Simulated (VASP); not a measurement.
# Al3GaAs4 (Pm) in VASP: single point with PBE

Aim: the single point of Al3GaAs4 with PBE.

Everything below comes from runs of VASP 6.6.1. Logs are shortened: lines on timing, memory, paths and dates and some standing lists are left out, and cuts for length are marked.

## 1. The cell of the first run

Symmetry: Pm, No. 6, monoclinic system. The conventional cell has a = 5.753 Å, b = 3.560 Å, c = 5.985 Å, α = 90.00°, β = 91.82°, γ = 90.00°. Within 2.8 Å of Al (site symmetry m) lie 4 As at 2.10 to 2.51 Å. Al (site symmetry m) has 4 As at 2.06 to 2.14 Å within 2.7 Å. Al (site symmetry m) has 4 As at 2.07 to 2.17 Å within 2.7 Å. Ga (site symmetry m) has 4 As at 2.04 to 2.36 Å within 2.7 Å. As (site symmetry m) has 3 Al at 2.14 to 2.17 Å and 1 Ga at 2.36 Å within 2.8 Å. As (site symmetry m) has 4 Al at 2.06 to 2.51 Å within 2.7 Å. Within 2.8 Å of As (site symmetry m) lie 2 Al at 2.10 to 2.11 Å and 2 Ga at 2.15 Å. As (site symmetry m) has 1 Ga at 2.04 Å and 3 Al at 2.07 to 2.12 Å within 2.7 Å.

## 2. Single point, PBE (N replaced by As, lengths x 1.150, strained)

Contents of INCAR:

```
SYSTEM = Al3GaAs4
PREC = Accurate
ENCUT = 500
EDIFF = 1E-6
ISMEAR = 0
SIGMA = 0.02
LREAL = .FALSE.
LASPH = .TRUE.
NELM = 120
ALGO = Normal
ISIF = 2
LWAVE = .FALSE.
LCHARG = .FALSE.
GGA = PE
NBANDS = 31
GGA_COMPAT = .FALSE.
```

Contents of KPOINTS:

```
regular mesh
0
G
  6 10 6
  0 0 0
```

Contents of POSCAR:

```
Al3GaAs4
1.0
    5.7525135129      0.0000000000      0.0915772904
    0.0000000000      3.5600072977      0.0000000000
    0.0945343796      0.0000000000      5.9845566686
Al Ga As
3 1 4
Direct
    0.5280839026      0.5000000000      0.1791410070
   -0.0161418664      0.5000000000      0.8330381010
   -0.0009901859      0.0000000000      0.3236668440
    0.5177010174      0.0000000000      0.6629895085
    0.1068235257      0.0000000000      0.6685608429
    0.0926909266      0.5000000000      0.1579986671
    0.6172466646      0.5000000000      0.8366948417
    0.6381850153      0.0000000000      0.3379111877
```

Potentials or basis: VASP PAW PBE potentials, release 64 (Al, Ga_d, As).

The run is started by

```
cat potpaw_PBE.64/Al/POTCAR potpaw_PBE.64/Ga_d/POTCAR potpaw_PBE.64/As/POTCAR > POTCAR
mpirun -np 1 vasp_std > vasp.out
```

OUTCAR:

```text
SYSTEM = Al3GaAs4
   PREC = Accurate
   ENCUT = 500
   EDIFF = 1E-6
   ISMEAR = 0
   LREAL = .FALSE.
   LASPH = .TRUE.
   NELM = 120
   ISIF = 2
   GGA = PE

 ion  position               nearest neighbor table
   1  0.528  0.500  0.179-   7 2.10   8 2.12   8 2.12   6 2.51   2 3.29
   2  0.984  0.500  0.833-   6 2.06   7 2.11   5 2.14   5 2.14   1 3.29
   3  0.999  0.000  0.324-   8 2.07   6 2.10   6 2.10   5 2.17
   4  0.518  0.000  0.663-   8 2.04   7 2.15   7 2.15   5 2.36
   5  0.107  0.000  0.669-   2 2.14   2 2.14   3 2.17   4 2.36
   6  0.093  0.500  0.158-   2 2.06   3 2.10   3 2.10   1 2.51
   7  0.617  0.500  0.837-   1 2.10   2 2.11   4 2.15   4 2.15
   8  0.638  0.000  0.338-   4 2.04   3 2.07   1 2.12   1 2.12

  LATTYP: Found a simple monoclinic cell.
 ALAT       =     5.7532424003
 B/A-ratio  =     0.6187827750
 C/A-ratio  =     1.0403356675
 COS(beta)  =    -0.0317079405

  Lattice vectors:

 A1 = (   5.7525135129,   0.0000000000,   0.0915772904)
 A2 = (   0.0000000000,  -3.5600072977,   0.0000000000)
 A3 = (  -0.0945343796,   0.0000000000,  -5.9845566686)

Analysis of symmetry for initial positions (statically):
=====================================================================
 Subroutine PRICEL returns:
 Original cell was already a primitive cell.

 Routine SETGRP: Setting up the symmetry group for a
 simple monoclinic supercell.

 Subroutine GETGRP returns: Found  2 space group operations
 (whereof  2 operations were pure point group operations)
 out of a pool of  4 trial point group operations.

The static configuration has the point symmetry C_1h.

Analysis of symmetry for dynamics (positions and initial velocities):
=====================================================================
 Subroutine PRICEL returns:
 Original cell was already a primitive cell.

 Routine SETGRP: Setting up the symmetry group for a
 simple monoclinic supercell.

 Subroutine GETGRP returns: Found  2 space group operations
 (whereof  2 operations were pure point group operations)
 out of a pool of  4 trial point group operations.

The dynamic configuration has the point symmetry C_1h.

 Subroutine INISYM returns: Found  2 space group operations
 (whereof  2 operations are pure point group operations),
 and found     1 'primitive' translations

----------------------------------------------------------------------------------------

                                     Primitive cell

  volume of cell :     122.5269

  direct lattice vectors                    reciprocal lattice vectors
     5.752513513  0.000000000  0.091577290     0.173880780  0.000000000 -0.002746688
     0.000000000  3.560007298  0.000000000     0.000000000  0.280898301  0.000000000
     0.094534380  0.000000000  5.984556669    -0.002660770  0.000000000  0.167138786

  length of vectors
     5.753242400  3.560007298  5.985303273     0.173902472  0.280898301  0.167159963

  position of ions in fractional coordinates (direct lattice)
     0.528083903  0.500000000  0.179141007
     0.983858134  0.500000000  0.833038101
     0.999009814  0.000000000  0.323666844
     0.517701017  0.000000000  0.662989508
     0.106823526  0.000000000  0.668560843
     0.092690927  0.500000000  0.157998667
     0.617246665  0.500000000  0.836694842
     0.638185015  0.000000000  0.337911188

  ion indices of the primitive-cell ions
   primitive index   ion index
                 1           1
                 2           2
                 3           3
                 4           4
                 5           5
                 6           6
                 7           7
                 8           8

----------------------------------------------------------------------------------------

 KPOINTS: regular mesh

Automatic generation of k-mesh.
 Grid dimensions read from file:
 generate k-points for:    6   10    6

 Generating k-lattice:

  Cartesian coordinates                     Fractional coordinates (reciprocal lattice)
     0.028980130  0.000000000 -0.000457781     0.166666667  0.000000000  0.000000000
     0.000000000  0.028089830  0.000000000     0.000000000  0.100000000  0.000000000
    -0.000443462  0.000000000  0.027856464     0.000000000  0.000000000  0.166666667

  Length of vectors
     0.028983745  0.028089830  0.027859994

  Shift w.r.t. Gamma in fractional coordinates (k-lattice)
     0.000000000  0.000000000  0.000000000

 Subroutine IBZKPT returns following result:
 ===========================================

 Found    120 irreducible k-points:

 Following reciprocal coordinates:
            Coordinates               Weight
  0.000000  0.000000  0.000000      1.000000
  0.166667  0.000000  0.000000      2.000000
  0.333333  0.000000  0.000000      2.000000
  0.500000  0.000000  0.000000      1.000000
  0.000000  0.100000  0.000000      2.000000
  0.166667  0.100000  0.000000      4.000000
[... 16 lines left out ...]
  0.333333  0.500000  0.000000      2.000000
  0.500000  0.500000  0.000000      1.000000
 [... further k-points ...]
   k-points           NKPTS =    120   k-points in BZ     NKDIM =    120   number of bands    NBANDS=     31
   number of dos      NEDOS =    301   number of ions     NIONS =      8
   total plane-waves  NPLWV =  56448
   dimension x,y,z NGX =    42 NGY =   28 NGZ =   48
   dimension x,y,z NGXF=    84 NGYF=   56 NGZF=   96
   ions per type =               3   1   4
   NGX,Y,Z   is equivalent  to a cutoff of  12.14, 13.08, 13.33 a.u.
   NGXF,Y,Z  is equivalent  to a cutoff of  24.27, 26.15, 26.66 a.u.
 SYSTEM =  Al3GaAs4
   PREC   = accura    normal or accurate (medium, high low for compatibility)
   ISTART =      0    job   : 0-new  1-cont  2-samecut
   ICHARG =      2    charge: 1-file 2-atom 10-const
   ISPIN  =      1    spin polarized calculation?
   LNONCOLLINEAR =      F non collinear calculations
   LSORBIT =      F    spin-orbit coupling
   LASPH  =      T    aspherical Exc in radial PAW
   ENCUT  =  500.0 eV  36.75 Ry    6.06 a.u.  10.49  6.49 10.91*2*pi/ulx,y,z
   NELM   =    120;   NELMIN=  2; NELMDL= -5     # of ELM steps
   EDIFF  = 0.1E-05   stopping-criterion for ELM
   LREAL  =      F    real-space projection
   EDIFFG = 0.1E-04   stopping-criterion for IOM
   NSW    =      0    number of steps for IOM
   IBRION =     -1    ionic relax: 0-MD 1-quasi-New 2-CG
   NFREE  =      0    steps in history (QN), initial steepest desc. (CG)
   ISIF   =      2    stress and relaxation
   ISYM   =      2    0-nonsym 1-usesym 2-fastsym
   POTIM  = 0.5000    time-step for ionic-motion
   TEBEG  =    0.0;   TEEND  =   0.0 temperature during run
   PSTRESS=    0.0 pullay stress
   NELECT =      42.0000    total number of electrons
   NUPDOWN=      -1.0000    fix difference up-down
   EMIN   =  10.00;   EMAX   =-10.00  energy-range for DOS
   EFERMI =   0.00;   METHOD = LEGACY
   ISMEAR =     0;   SIGMA  =   0.02  broadening in eV -4-tet -1-fermi 0-gaus
   EFERMI_NEDOS =   21; number of points for ismear=-14 and -15
   IALGO  =     38    algorithm
   IMIX   =      4    mixing-type and parameters
     AMIX     =   0.40;   BMIX     =  1.00
     AMIX_MAG =   1.60;   BMIX_MAG =  1.00
  volume/ion in A,a.u.               =      15.32       103.36
  Fermi-wavevector in a.u.,A,eV,Ry     =   1.145726  2.165109 17.860210  1.312688
  Thomas-Fermi vector in A             =   2.282413
   LORBIT       =      0    0 simple, 1 ext, 2 COOP (PROOUT), +10 PAW based schemes
   GGA     = PE    functional components
   LHFCALC =     F    Hartree Fock is set to
   AEXX    =    0.0000 exact exchange contribution
   IVDW    =     0    specifies the selected vdW correction
   LEPSILON=     F    determine dielectric tensor
   LRPA    =     F    only Hartree local field effects (RPA)
 non-spin polarized calculation
 Gauss-broadening in eV      SIGMA  =   0.02
  energy-cutoff  :      500.00
  volume of cell :      122.53
 maximum number of plane-waves:      3144
 NGX is ok and might be reduce to    42
   NGX = 21   NGY = 13   NGZ = 21

 number of electron      42.0000004 magnetization

 Free energy of the ion-electron system (eV)
  ---------------------------------------------------
  ext. energy  EPLUGINS =         0.00000000
  ---------------------------------------------------
  free energy    TOTEN  =       -24.55323910 eV

  energy without entropy =      -24.55323910  energy(sigma->0) =      -24.55323910

 E-fermi :   8.4685     XC(G=0): -10.8478

 val. band max:        8.3274867734   @ k =   0.0000   0.0000   0.0000
 cond. band min:       8.8411387311   @ k =   0.0000   0.0000   0.0000
 fundamental gap:      0.5136519578
 Fermi energy:         8.4684763993

 k-point     1 :       0.0000    0.0000    0.0000
  band No.  band energies     occupation
      1      -7.8674      2.00000
      2      -7.7009      2.00000
      3      -7.5834      2.00000
      4      -7.4550      2.00000
      5      -7.4025      2.00000
      6      -7.0643      2.00000
[... 23 lines left out ...]
     30      13.6329      0.00000
     31      14.0822      0.00000

 k-point     2 :       0.1667    0.0000    0.0000
  band No.  band energies     occupation
      1      -7.8660      2.00000
      2      -7.7027      2.00000
      3      -7.5835      2.00000
      4      -7.4552      2.00000
      5      -7.4027      2.00000
      6      -6.9656      2.00000
[... 23 lines left out ...]
     30      13.7293      0.00000
     31      13.8547      0.00000

 k-point     3 :       0.3333    0.0000    0.0000
  band No.  band energies     occupation
      1      -7.8634      2.00000
      2      -7.7051      2.00000
      3      -7.5835      2.00000
      4      -7.4558      2.00000
      5      -7.4030      2.00000
      6      -6.6986      2.00000
[... 23 lines left out ...]
     30      13.3625      0.00000
     31      13.8885      0.00000

 k-point     4 :       0.5000    0.0000    0.0000
  band No.  band energies     occupation
      1      -7.8623      2.00000
      2      -7.7059      2.00000
      3      -7.5835      2.00000
      4      -7.4562      2.00000
      5      -7.4031      2.00000
      6      -6.4738      2.00000
[... 23 lines left out ...]
     30      13.1079      0.00000
     31      13.5686      0.00000

 k-point     5 :       0.0000    0.1000    0.0000
  band No.  band energies     occupation
      1      -7.8598      2.00000
      2      -7.7059      2.00000
      3      -7.5760      2.00000
      4      -7.4525      2.00000
      5      -7.4082      2.00000
      6      -6.9655      2.00000
[... 23 lines left out ...]
     30      14.0476      0.00000
     31      14.3651      0.00000
[... 542 lines left out ...]
     30      15.2179      0.00000
     31      15.4314      0.00000

 k-point    22 :       0.1667    0.5000    0.0000
  band No.  band energies     occupation
      1      -7.7907      2.00000
      2      -7.7833      2.00000
      3      -7.5107      2.00000
      4      -7.4537      2.00000
      5      -7.4168      2.00000
      6      -4.8732      2.00000
[... 23 lines left out ...]
     30      15.3404      0.00000
     31      15.7793      0.00000

 k-point    23 :       0.3333    0.5000    0.0000
  band No.  band energies     occupation
      1      -7.7901      2.00000
      2      -7.7838      2.00000
      3      -7.5063      2.00000
      4      -7.4553      2.00000
      5      -7.4160      2.00000
      6      -4.6918      2.00000
[... 23 lines left out ...]
     30      14.9969      0.00000
     31      15.1464      0.00000

 k-point    24 :       0.5000    0.5000    0.0000
  band No.  band energies     occupation
      1      -7.7898      2.00000
      2      -7.7840      2.00000
      3      -7.5041      2.00000
      4      -7.4561      2.00000
      5      -7.4155      2.00000
      6      -4.5643      2.00000
[... 23 lines left out ...]
     30      14.7121      0.00000
     31      14.7912      0.00000

 [... further k-points ...]

------------------------ aborting loop because EDIFF is reached ----------------------------------------

  FORCE on cell =-STRESS in cart. coord.  units (eV):
  Direction    XX          YY          ZZ          XY          YZ          ZX
  --------------------------------------------------------------------------------------
  -------------------------------------------------------------------------------------
  Total       47.4931732     58.3865597     65.4802048      0.0000000      0.0000000     -2.0014008
  in kB      621.0269913    763.4703502    856.2277880      0.0000000      0.0000000    -26.1705804
  external PRESSURE =     746.9083765 kB  Pullay stress =       0.0000000 kB

 VOLUME and BASIS-vectors are now :
 -----------------------------------------------------------------------------
  energy-cutoff  :      500.00
  volume of cell :      122.53
      direct lattice vectors                 reciprocal lattice vectors
     5.752513513  0.000000000  0.091577290     0.173880780  0.000000000 -0.002746688
     0.000000000  3.560007298  0.000000000     0.000000000  0.280898301  0.000000000
     0.094534380  0.000000000  5.984556669    -0.002660770  0.000000000  0.167138786

 POSITION                                       TOTAL-FORCE (eV/Angst)
 -----------------------------------------------------------------------------------
      3.05474      1.78000      1.12044        -4.276579      0.000000      0.469428
      5.73841      1.78000      5.07546         0.912140      0.000000     -2.002535
      5.77742      0.00000      2.02849         2.432389      0.000000      1.421045
      3.04076      0.00000      4.01511        -3.862139      0.000000      2.498943
      0.67771      0.00000      4.01082         2.896376      0.000000     -0.647860
      0.54814      1.78000      0.95404         5.178886      0.000000      1.216905
      3.62982      1.78000      5.06377        -1.550841      0.000000     -0.931360
      3.70311      0.00000      2.08069        -1.730231      0.000000     -2.024566
 -----------------------------------------------------------------------------------
    total drift:                               -0.000731     -0.000000     -0.000098

  FREE ENERGIE OF THE ION-ELECTRON SYSTEM (eV)
  ---------------------------------------------------
  free  energy   TOTEN  =       -24.5532391023 eV

  energy  without entropy=      -24.5532391023  energy(sigma->0) =      -24.55323910
```

Wall time 5.2 min (1 thread of Intel Xeon Platinum 8259CL at 2.50GHz (Skylake/Cascade Lake), shared host); peak memory 0.5 GiB.

Results:

```yaml
Free_energy: -24.5532 eV
Pressure: 74.7 GPa
Largest_force: 5.320 eV/Å
Band_gap_on_the_k_mesh: 0.51 eV
```

Forces in eV/Å, atoms in the order of the input:
```
Al  -4.277  0.000  0.469
Al   0.912  0.000 -2.003
Al   2.432  0.000  1.421
Ga  -3.862  0.000  2.499
As   2.896  0.000 -0.648
As   5.179  0.000  1.217
As  -1.551  0.000 -0.931
As  -1.730  0.000 -2.025
```

Caveat: the cell differs from its parent crystal (N replaced by As, lengths x 1.150, strained); the cell stands under pressure; forces of over 1 eV/Å act on the atoms, so gaps and moduli don't describe the material at rest. A k mesh can miss the band edges.
